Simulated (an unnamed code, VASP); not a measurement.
# Two plane-wave programs on ZnTeOs

File INCAR:

```
PREC = Accurate
ENCUT = 600
EDIFF = 1E-6
ISMEAR = 0
SIGMA = 0.1
LREAL = F
LASPH = T
NELM = 100
ALGO = Normal
ISIF = 3
LWAVE = F
LCHARG = F
GGA = PE
IBRION = 2
NSW = 90
EDIFFG = -0.04
```

Contents of KPOINTS:

```
regular mesh
0
Gamma
  4 4 4
```

POSCAR

```
ZnTeOs
1.0
    3.9773803119      0.0000000000      0.0000000000
    0.0000000000      3.9773803119      0.0000000000
    0.0000000000      0.0000000000      6.9996934114
Zn Te Os
2 2 2
Direct
    0.5000000000      0.0000000000      0.2055000000
    0.0000000000      0.5000000000      0.7945000000
    0.5000000000      0.0000000000      0.6485000000
    0.0000000000      0.5000000000      0.3515000000
    0.0000000000      0.0000000000      0.0000000000
    0.5000000000      0.5000000000      0.0000000000
```

Input for the unnamed code:

```yaml
crystal:
  lattice:
    - [3.9773803119, 0.0, 0.0]
    - [0.0, 3.9773803119, 0.0]
    - [0.0, 0.0, 6.9996934114]
  atoms:
    - { symbol: Zn, position: [0.5, 0.0, 0.2055] }
    - { symbol: Zn, position: [0.0, 0.5, 0.7945] }
    - { symbol: Te, position: [0.5, 0.0, 0.6485] }
    - { symbol: Te, position: [0.0, 0.5, 0.3515] }
    - { symbol: Os, position: [0.0, 0.0, 0.0] }
    - { symbol: Os, position: [0.5, 0.5, 0.0] }
basis:
  ecutwfc: 420
kpoints:
  mp_grid: { grid: [4, 4, 4] }
hamiltonian:
  xc: pbe
scf:
  occupations: { method: gaussian, width: 0.1 }
  lower_state_search: "off"
output:
  forces: true
  stress: true
  eigenvalues: true
relax:
  adjacent_minimum: "off"
  f_tol: 0.04
  max_steps: 70
  cell: { stress_tol: 0.4 }
```

Alike in both runs: task relaxation of cell and atoms; functional PBE; k mesh 4 × 4 × 4; occupations gaussian, width 0.1 eV; no spin polarisation.

|  | VASP | unnamed code |
| --- | --- | --- |
| version | VASP 6.6.1 | unnamed code |
| potentials or method | VASP PAW PBE potentials, release 64 (Zn, Te, Os) | scalar-relativistic, plane waves, PAW |
| plane-wave cutoff (eV) | 600 | 420 |
| valence electrons in the cell | 52 | 88 |

The unnamed code gave:

```
gap on the k mesh at the Fermi level, each at its own relaxed structure (eV)  : none
relaxed volume (Å³/atom)                                                      : 18.99
relaxed length of the cell vector where the two differ most in proportion (Å) : 5.938
```

Task: Estimate VASP's values.

Result: gap on the k mesh at the Fermi level, each at its own relaxed structure (eV): none; relaxed volume (Å³/atom): 19.05; relaxed length of the cell vector where the two differ most in proportion (Å): 5.947.

A gap of «none» marks a metal or a gap that the smearing closes. VASP's potentials hold 52 valence electrons a cell and the unnamed code's 88, so a difference there can come from the potentials and not from the codes.

The k mesh is coarse, so the values compare programs but aren't converged. Spin-orbit coupling is off throughout.

Run times:

- unnamed code: 86 s of wall time on 1 thread of an Arm Neoverse V1, started by `dft run input.yaml --threads 1 --pin off --max-ram 2560MiB --backend cpu --events-out ev --progress --plain --runs-dir out`.

Each run was timed once on a shared host, so it is rough. The unnamed code's time covers its whole relaxation, of 9 steps. The unnamed code was a development build.
